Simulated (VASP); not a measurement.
Runs of VASP 6.6.1 on Sn. The structure is that of space group I4_1/amd (No. 141), or close to it. The cells are those of the table. 

```csv
cell,further INCAR settings,gap on the mesh (eV),pressure (GPa)
"a = 4.659 Å, angles 96.8, 96.8, 139.9°, 2 atoms",ALGO = Fast; EDIFF = 1e-07; NBANDS = 21,none,-5.3
"a = 4.513 Å, angles 97.2, 97.2, 138.5°, 2 atoms",ALGO = Fast; EDIFF = 1e-07; NBANDS = 21,none,-2.9
"a = 4.572 Å, angles 97.0, 97.0, 139.0°, 2 atoms",ALGO = Fast; EDIFF = 1e-06; NBANDS = 21,none,-4.0
"a = 4.630 Å, angles 96.9, 96.9, 139.6°, 2 atoms",ALGO = Fast; EDIFF = 1e-07; NBANDS = 21,none,(a)
```

Alike in all rows: task single point; level PBEsol; potentials or basis VASP PAW PBE potentials, release 64 (Sn_d); no spin polarisation; k mesh 16 × 16 × 16; cutoff (eV) 520; smearing gaussian 0.15 eV.

Question: Estimate the missing entries.

Answer: (a) -4.9.

Caveats: the PAW data sets were made with another functional, which shifts forces and pressure a little; spin-orbit coupling is left out, which moves the levels of the heavy elements; the cell stands under tension (at least some runs).

A k mesh can miss the band edges, and the runs leave out spin-orbit coupling on Sn.

A gap of «none» marks levels without a gap at the run's occupations.

Time and hardware: 4 timed runs behind this (PBEsol single point; inputs of 2 atoms) took 3.6 to 4 min of wall time each, on one MPI rank of Intel Xeon 6975P-C (Granite Rapids). Launch command: `mpirun -np 1 vasp_std > vasp.out`. The hosts were shared, so the times are rough.
